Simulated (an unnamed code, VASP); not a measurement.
**Ca2Ge2N: VASP beside the unnamed code**

INCAR

```
  ALGO = Normal
  EDIFF = 1E-6
  EDIFFG = -0.04
  ENCUT = 600
  GGA = PE
  IBRION = 2
  ISIF = 3
  ISMEAR = 0
  LASPH = T
  LCHARG = F
  LREAL = F
  LWAVE = F
  NELM = 80
  NSW = 90
  PREC = Accurate
  SIGMA = 0.1
```

The input KPOINTS:

```
k-points
0
Gamma
  6 6 4
```

The input POSCAR:

```
Ca2Ge2N
1.0
    4.2919472700      0.0000000000      0.0000000000
   -2.1459736300      3.7169353700      0.0000000000
    0.0000000000      0.0000000000      6.9478650900
Ca Ge N
2 2 1
Direct
    0.0000000000      0.0000000000      0.2452818600
    0.0000000000      0.0000000000      0.7547181400
    0.3333333300      0.6666666700      0.5000000000
    0.6666666700      0.3333333300      0.5000000000
    0.0000000000      0.0000000000      0.5000000000
```

Input for the unnamed code:

```yaml
crystal:
  lattice:
    - [4.29194727, 0.0, 0.0]
    - [-2.14597363, 3.71693537, 0.0]
    - [0.0, 0.0, 6.94786509]
  atoms:
    - { symbol: Ca, position: [0.0, 0.0, 0.24528186] }
    - { symbol: Ca, position: [0.0, 0.0, 0.75471814] }
    - { symbol: Ge, position: [0.33333333, 0.66666667, 0.5] }
    - { symbol: Ge, position: [0.66666667, 0.33333333, 0.5] }
    - { symbol: "N", position: [0.0, 0.0, 0.5] }
basis:
  ecutwfc: 420
kpoints:
  mp_grid: { grid: [6, 6, 4] }
hamiltonian:
  xc: pbe
scf:
  occupations: { method: gaussian, width: 0.1 }
  lower_state_search: "off"
output:
  forces: true
  stress: true
  eigenvalues: true
relax:
  adjacent_minimum: "off"
  f_tol: 0.04
  max_steps: 70
  cell: { stress_tol: 0.4 }
```

Alike in both runs: task relaxation of cell and atoms; functional PBE; k mesh 6 × 6 × 4; occupations gaussian, width 0.1 eV; no spin polarisation.

|  | VASP | unnamed code |
| --- | --- | --- |
| version | VASP 6.6.1 | unnamed code |
| potentials or method | VASP PAW PBE potentials, release 64 (Ca_sv, Ge_d, N), cutoff 600 eV | scalar-relativistic, plane waves, PAW |
| valence electrons in the cell | 53 | 53 |

The unnamed code gave:

| Property | Result |
| --- | --- |
| gap on the k mesh at the Fermi level, each at its own relaxed structure (eV) | none |
| relaxed volume (Å³/atom) | 27.84 |
| relaxed cell length with the largest relative difference (Å) | 8.261 |

Which values does VASP return?

gap on the k mesh at the Fermi level, each at its own relaxed structure (eV): none; relaxed volume (Å³/atom): 27.65; relaxed cell length with the largest relative difference (Å): 8.236.

A gap of «none» marks a metal or a gap that the smearing closes.

Noted on VASP's run: the volume moved by over 15 %.

Run times:

- unnamed code: 36 s of wall time on 1 thread of an Intel Xeon Platinum 8375C (Ice Lake), started by `dft run input.yaml --threads 1 --pin off --max-ram 2560MiB --backend cpu --events-out ev --progress --plain --runs-dir out`.

Each time is that of a single run on a host shared with other jobs, which can slow it. The unnamed code's time covers its whole relaxation, of 9 steps. The unnamed code was a development build. These times show the scale of the cost.
